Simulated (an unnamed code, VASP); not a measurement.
# One calculation of Si2Mo, two programs

The input INCAR:

```
SYSTEM = Si2Mo
  PREC = Accurate
  ENCUT = 520
  EDIFF = 1E-6
  ISMEAR = 0
  SIGMA = 0.15
  LREAL = .FALSE.
  LASPH = .TRUE.
  NELM = 100
  ALGO = Normal
  ISIF = 2
  LWAVE = .FALSE.
  LCHARG = .FALSE.
  GGA = PE
  NBANDS = 18
```

KPOINTS

```
regular mesh
0
G
  22 22 22
  0 0 0
```

The input POSCAR:

```
Si2Mo
1.0
   -1.6304596209      1.6304596209      3.8308238419
    1.6304596209     -1.6304596209      3.8308238419
    1.6304596209      1.6304596209     -3.8308238419
Si Mo
2 1
Direct
    0.3350991396      0.3350991396      0.0000000000
    0.6649008604      0.6649008604      0.0000000000
    0.0000000000      0.0000000000      0.0000000000
```

Input for the unnamed code:

```yaml
crystal:
  lattice:
    - [-1.6304596209, 1.6304596209, 3.8308238419]
    - [1.6304596209, -1.6304596209, 3.8308238419]
    - [1.6304596209, 1.6304596209, -3.8308238419]
  atoms:
    - { symbol: Si, position: [0.3350991396, 0.3350991396, 0.0] }
    - { symbol: Si, position: [0.6649008604, 0.6649008604, 0.0] }
    - { symbol: Mo, position: [0.0, 0.0, 0.0] }
basis:
  ecutwfc: 420
kpoints:
  mp_grid: { grid: [22, 22, 22] }
hamiltonian:
  xc: pbe
scf:
  occupations: { method: gaussian, width: 0.15 }
output:
  forces: true
  stress: true
  eigenvalues: true
```

Alike in both runs: task single point; functional PBE; k mesh 22 × 22 × 22; occupations gaussian, width 0.15 eV; no spin polarisation.

|  | VASP | unnamed code |
| --- | --- | --- |
| version | VASP 6.6.1 | unnamed code |
| potentials or method | VASP PAW PBE potentials, release 64 (Si, Mo_sv) | scalar-relativistic, plane waves, PAW |
| plane-wave cutoff (eV) | 520 | 420 |
| valence electrons in the cell | 22 | 22 |

The unnamed code gave:

```
gap on the k mesh at the Fermi level (eV)                     : none
pressure (GPa)                                                : 1.1
traceless stress, the component that is largest in VASP (GPa) : 10.93
rms of the force components (eV/Å)                            : 0.014
```

Q: Estimate VASP's values.

A: gap on the k mesh at the Fermi level (eV): none; pressure (GPa): 1.3; traceless stress, the component that is largest in VASP (GPa): 10.91; rms of the force components (eV/Å): 0.014.

Atom by atom the forces differ by 0.000 eV/Å (rms over components). A gap of «none» marks a metal or a gap that the smearing closes.

Time and hardware:

- unnamed code: 24 s of wall time on 1 thread of an Arm Neoverse V2, started by `dft run input.yaml --threads 1 --pin off --max-ram 2560MiB --backend cpu --events-out ev --progress --plain --runs-dir out`.

Each time is that of a single run on a host shared with other jobs, which can slow it. A time includes anything else that the run computed. The unnamed code was a development build.
